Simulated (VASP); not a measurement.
## ZnS: single point with PBE+D3(BJ)

The system is ZnS, a slab with vacuum.

```
Zn S
1.0
     3.53440    0.00000    0.00000
     0.00000    3.53440    0.00000
     0.00000    0.00000   30.00000
Zn S
2 2
Direct
  0.00000 0.00000 0.50000
  0.50000 0.50000 0.50000
  0.00000 0.50000 0.54418
  0.50000 0.00000 0.45582
```

```
Program                : VASP 6.6.1
Task                   : single point
Functional             : PBE
Dispersion             : D3(BJ)
Potentials or basis    : VASP PAW PBE potentials, release 64 (Zn, S)
Cutoff                 : 400 eV
k mesh                 : 6 × 6 × 1
Occupations            : gaussian, width 0.1 eV
Spin                   : no spin polarisation
Dipole correction      : yes
Further INCAR settings : ALGO = Normal; EDIFF = 1e-06; NBANDS = 26; NELMDL = -8
```

The largest force is 3.639 eV/Å, the band gap on the k mesh is 3.58 eV and the dispersion energy per atom is -0.255 eV.

Forces in eV/Å, atoms in the order of the input:
```
Zn   0.000  0.000  0.000
Zn   0.000  0.000  0.000
S    0.000  0.000  3.639
S    0.000  0.000 -3.639
```

Levels at points of the mesh, in eV from the valence-band top:
```csv
k point,band 14,band 15,band 16,band 17,band 18,band 19,band 20,band 21,band 22,band 23
"(0.00, 0.00, 0.00)",-2.97,-2.97,-0.93,0.00,0.00,3.58,3.60,3.74,5.60,5.82
"(0.50, 0.00, 0.00)",-5.56,-1.58,-1.58,-0.84,-0.84,4.46,4.46,6.23,6.23,7.41
"(0.50, 0.50, 0.00)",-4.49,-3.37,-3.37,-3.29,-3.29,4.19,4.19,5.33,5.33,9.45
```

It took 100 s on 1 thread of Intel Xeon 8481C, on a shared host, peak memory 0.35 GiB.
